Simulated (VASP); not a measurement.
Here is a VASP 6.6.1 calculation.

File POSCAR:

```
Lu2AlSiGe
1.0
    0.0129000000      0.1047770000      3.9319450000
    4.2899650000     -2.9293290000      1.9054030000
    4.1669640000      2.7656760000     -1.8782670000
Lu Ge Si Al
2 1 1 1
Direct
    0.4503840000      0.7091940000      0.6619930000
    0.5593500000      0.2766080000      0.3199420000
    0.8360190000      0.7083690000      0.3089040000
    0.2837610000      0.2981760000      0.7388590000
    0.0480750000      0.9953630000      0.0429450000
```

Contents of INCAR.step1:

```
ALGO = Normal
EDIFF = 1E-5
ENCUT = 580
GGA = PE
GGA_COMPAT = False
ISMEAR = -1
LASPH = True
LCHARG = False
LREAL = False
LWAVE = True
NBANDS = 44
NELM = 120
PREC = Accurate
SIGMA = 0.1028
```

Contents of INCAR.step2:

```
ALGO = Normal
EDIFF = 1E-6
ENCUT = 580
GGA_COMPAT = False
ISIF = 2
ISMEAR = -1
ISTART = 1
LASPH = True
LCHARG = True
LELF = True
LMIXTAU = True
LREAL = False
LVHAR = True
LWAVE = False
METAGGA = R2SCAN
NBANDS = 44
NELM = 120
PREC = Accurate
SIGMA = 0.1028
```

The input KPOINTS:

```
Automatic mesh
0
Gamma
  5 4 4
  0 0 0.5
```

Potentials or basis: VASP PAW PBE potentials, release 64 (Lu, Ge_d, Si, Al).

Launch:

```sh
$ cat potpaw_PBE.64/Lu/POTCAR potpaw_PBE.64/Ge_d/POTCAR potpaw_PBE.64/Si/POTCAR potpaw_PBE.64/Al/POTCAR > POTCAR
$ cp INCAR.step1 INCAR
$ mpirun -np 1 vasp_std > vasp.out
$ cp INCAR.step2 INCAR
$ mpirun -np 1 vasp_std > vasp.out
```

Q: Estimate the pressure.

A: 7.1 GPa.

Q: What does it give for the largest force?

A: 5.288 eV/Å.

Q: Predict the band gap on the k mesh.

A: Zero (an odd number of electrons rules out a gap without spin polarisation).

Forces in eV/Å, atoms in the order of the input:
```
Lu   4.148  1.111  3.086
Lu  -0.250 -0.177 -0.132
Ge  -1.944 -1.031 -1.990
Si  -1.310  1.459 -1.868
Al  -0.644 -1.361  0.904
```

Caveat: the k points lie up to 0.37 Å⁻¹ apart, too coarse for converged energies and pressures of a metal; the PAW data sets were made with another functional, which shifts forces and pressure a little; spin-orbit coupling is left out, which moves the levels of the heavy elements.

Timing: the r2SCAN single point behind this (5 atoms in its input) took 11 min of wall time on one MPI rank of Intel Xeon 8259CL. The host was shared with other jobs, which can slow a run.
